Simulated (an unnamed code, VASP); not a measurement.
# One calculation of YTl4P, two programs

```
CELL_PARAMETERS angstrom
0.00000 4.42859 4.42859
4.42859 0.00000 4.42859
4.42859 4.42859 0.00000
ATOMIC_POSITIONS crystal
Y 0.00000 0.00000 0.00000
Tl 0.87249 0.37584 0.37584
Tl 0.37584 0.37584 0.37584
Tl 0.37584 0.87249 0.37584
Tl 0.37584 0.37584 0.87249
P 0.75000 0.75000 0.75000
```

Change from the starting cell: species swapped into the LaNdAl4 type (F-43m, No. 216).

Alike in both runs: functional PBE; k mesh 3 × 3 × 3; occupations gaussian, width 0.2 eV; no spin polarisation.

The unnamed code relaxed the structure, and its values are those at the end. VASP's run is a single point on that final structure, the one shown.

|  | VASP | unnamed code |
| --- | --- | --- |
| version | VASP 6.6.1 | unnamed code |
| potentials or method | VASP PAW PBE potentials, release 64 (Y_sv, Tl_d, P) | scalar-relativistic, plane waves, PAW |
| plane-wave cutoff (eV) | 500 | 420 |
| valence electrons in the cell | 68 | 68 |

```tsv
	VASP	unnamed code	unnamed code less VASP
gap on the k mesh at the Fermi level (eV)	none	none	-
pressure (GPa)	-0.7	-0.7	+0.04
rms of the force components (eV/Å)	0.023	0.023	0.0000
```

A gap of «none» marks a metal or a gap that the smearing closes.

The k mesh is coarse, so the values compare programs but aren't converged. Spin-orbit coupling is off throughout.

Time and hardware:

- unnamed code: 17 s of wall time on 1 thread of an Intel Xeon at 2.7 GHz, started by `dft run input.yaml --threads 1 --pin off --max-ram 2560MiB --backend cpu --events-out ev --progress --plain --runs-dir out`.

Each run was timed once on a shared host, so it is rough. The unnamed code's time covers its whole relaxation, of 3 steps. The unnamed code was a development build. These times show the scale of the cost.
